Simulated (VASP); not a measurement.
A run of VASP 6.6.1:

The input INCAR:

```
SYSTEM = Al15CdP16
  PREC = Accurate
  ENCUT = 400
  EDIFF = 1E-6
  ISMEAR = -1
  SIGMA = 0.05
  LREAL = Auto
  LASPH = .True.
  NELM = 120
  ALGO = Normal
  ISIF = 2
  LWAVE = .False.
  LCHARG = .True.
  GGA = PS
  LELF = .True.
  LVHAR = .True.
  ISYM = 0
  NBANDS = 175
  GGA_COMPAT = .False.
```

File KPOINTS:

```
Automatic mesh
0
Gamma
  1 1 1
  0.25 0.25 0.25
```

File POSCAR:

```
Al15CdP16
1.0
   10.9400000000      0.0000000000      0.0000000000
    0.0000000000     10.9400000000      0.0000000000
    0.0000000000      0.0000000000     10.9400000000
Al Cd P
30 2 32
Direct
    0.9982980000      0.9983670000      0.9994850000
    0.0000950000      0.9999290000      0.5008000000
    0.9989390000      0.5037240000      0.9983540000
    0.0003360000      0.4994660000      0.4997300000
    0.5039130000      0.9976120000      0.9988470000
    0.4994550000      0.0002440000      0.4997790000
    0.5014020000      0.5012660000      0.0025420000
    0.2473280000      0.2471680000      0.4991430000
    0.2501020000      0.7496420000      0.9994790000
    0.2495640000      0.7522580000      0.4992800000
    0.7496670000      0.2498880000      0.9994870000
    0.7524980000      0.2493720000      0.5002340000
    0.7503240000      0.7496140000      0.0010100000
    0.7511160000      0.7513050000      0.5015120000
    0.2505570000      0.9989490000      0.2509920000
    0.2506070000      0.9982140000      0.7482400000
    0.2503760000      0.5022530000      0.2498430000
    0.2494690000      0.5023780000      0.7502240000
    0.7497300000      0.0002590000      0.2496710000
    0.7504420000      0.9996170000      0.7503790000
    0.7505810000      0.5003230000      0.2501730000
    0.7512310000      0.5014120000      0.7510320000
    0.9994440000      0.2514450000      0.2506190000
    0.9987390000      0.2507740000      0.7482790000
    0.0002190000      0.7496370000      0.2497890000
    0.9995100000      0.7505460000      0.7498480000
    0.5018490000      0.2497660000      0.2495720000
    0.5010910000      0.2496660000      0.7514630000
    0.4994380000      0.7511160000      0.2500890000
    0.5017790000      0.7509750000      0.7508210000
    0.5010950000      0.5008670000      0.5004150000
    0.2526010000      0.2520770000      0.0023700000
    0.1171130000      0.1166140000      0.1314350000
    0.1237080000      0.1234990000      0.6258330000
    0.1242920000      0.6250630000      0.1239320000
    0.1243890000      0.6261330000      0.6241890000
    0.6252750000      0.1238850000      0.1238060000
    0.6257550000      0.1242210000      0.6248440000
    0.6262320000      0.6264910000      0.1265210000
    0.6316180000      0.6309060000      0.6315050000
    0.3826770000      0.3824470000      0.1335240000
    0.3659100000      0.3653240000      0.6318500000
    0.3749270000      0.8755430000      0.1238220000
    0.3758750000      0.8736190000      0.6241970000
    0.8757150000      0.3751000000      0.1234660000
    0.8741690000      0.3756410000      0.6243630000
    0.8740640000      0.8738280000      0.1258450000
    0.8759480000      0.8762340000      0.6250020000
    0.3752940000      0.1249280000      0.3745360000
    0.3798180000      0.1152360000      0.8710720000
    0.3674910000      0.6321220000      0.3706270000
    0.3761710000      0.6248540000      0.8754430000
    0.8760380000      0.1230830000      0.3751850000
    0.8749870000      0.1251770000      0.8748070000
    0.8750510000      0.6250850000      0.3756270000
    0.8747330000      0.6268020000      0.8755440000
    0.1254860000      0.3754560000      0.3745880000
    0.1176090000      0.3787510000      0.8706320000
    0.1232010000      0.8752620000      0.3756970000
    0.1250500000      0.8745880000      0.8748060000
    0.6330480000      0.3658620000      0.3701790000
    0.6250610000      0.3759280000      0.8756270000
    0.6251960000      0.8750290000      0.3755200000
    0.6275490000      0.8736860000      0.8756860000
```

Potentials or basis: VASP PAW PBE potentials, release 64 (Al, Cd, P).

Command:

```sh
$ cat potpaw_PBE.64/Al/POTCAR potpaw_PBE.64/Cd/POTCAR potpaw_PBE.64/P/POTCAR > POTCAR
$ mpirun -np 1 vasp_std > vasp.out
```

Hardware: 1 thread of Intel(R) Xeon(R) Platinum 8488C (Sapphire Rapids) (shared host).

Task: Estimate the wall time of this run.

Result: Run time: 11 min on 1 thread of Intel(R) Xeon(R) Platinum 8488C (Sapphire Rapids), with other jobs on the host, peak memory 0.96 GiB. Counts: scf iterations 16, k points 4.
